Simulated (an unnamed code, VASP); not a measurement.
**CsI: VASP beside the unnamed code**

INCAR

```
SYSTEM = CsI
  ALGO = Normal
  EDIFF = 1E-6
  ENCUT = 500
  GGA = PE
  GGA_COMPAT = .False.
  ISIF = 2
  ISMEAR = 0
  LASPH = .True.
  LCHARG = .False.
  LREAL = .False.
  LWAVE = .False.
  NBANDS = 15
  NELM = 120
  PREC = Accurate
  SIGMA = 0.1
```

The input KPOINTS:

```
k-points
0
Gamma
  4 4 4
  0 0 0
```

The input POSCAR:

```
CsI
1.0
    0.0000000000      3.9050812700      3.9050812700
    3.9050812700      0.0000000000      3.9050812700
    3.9050812700      3.9050812700      0.0000000000
Cs I
1 1
Direct
    0.0000000000      0.0000000000      0.0000000000
    0.5000000000      0.5000000000      0.5000000000
```

Input for the unnamed code:

```yaml
crystal:
  lattice:
    - [0.0, 3.90508127, 3.90508127]
    - [3.90508127, 0.0, 3.90508127]
    - [3.90508127, 3.90508127, 0.0]
  atoms:
    - { symbol: Cs, position: [0.0, 0.0, 0.0] }
    - { symbol: I, position: [0.5, 0.5, 0.5] }
basis:
  ecutwfc: 420
kpoints:
  mp_grid: { grid: [4, 4, 4] }
hamiltonian:
  xc: pbe
scf:
  occupations: { method: gaussian, width: 0.1 }
  lower_state_search: "off"
output:
  forces: true
  stress: true
  eigenvalues: true
```

Alike in both runs: task single point; functional PBE; k mesh 4 × 4 × 4; occupations gaussian, width 0.1 eV; no spin polarisation.

|  | VASP | unnamed code |
| --- | --- | --- |
| version | VASP 6.6.1 | unnamed code |
| potentials or method | VASP PAW PBE potentials, release 64 (Cs_sv, I), cutoff 500 eV | scalar-relativistic, plane waves, PAW |
| valence electrons in the cell | 16 | 26 |

```tsv
	VASP	unnamed code	unnamed code less VASP
gap on the k mesh at the Fermi level (eV)	3.90	3.91	+0.010
least direct gap on the mesh (eV)	3.90	3.91	+0.010
pressure (GPa)	0.2	0.2	-0.02
```

VASP's potentials hold 16 valence electrons a cell and the unnamed code's 26, so a difference there can come from the potentials and not from the codes.

Neither program's run includes spin-orbit coupling.

Run times:

- unnamed code: 0.93 s of wall time on 1 thread of an Intel Xeon 6975P-C (Granite Rapids), started by `dft run input.yaml --threads 1 --pin off --max-ram 2048MiB --backend cpu --events-out ev --progress --plain --runs-dir out`.

Each run was timed once on a shared host, so it is rough. A run may also have computed things that aren't shown. The unnamed code was a development build.
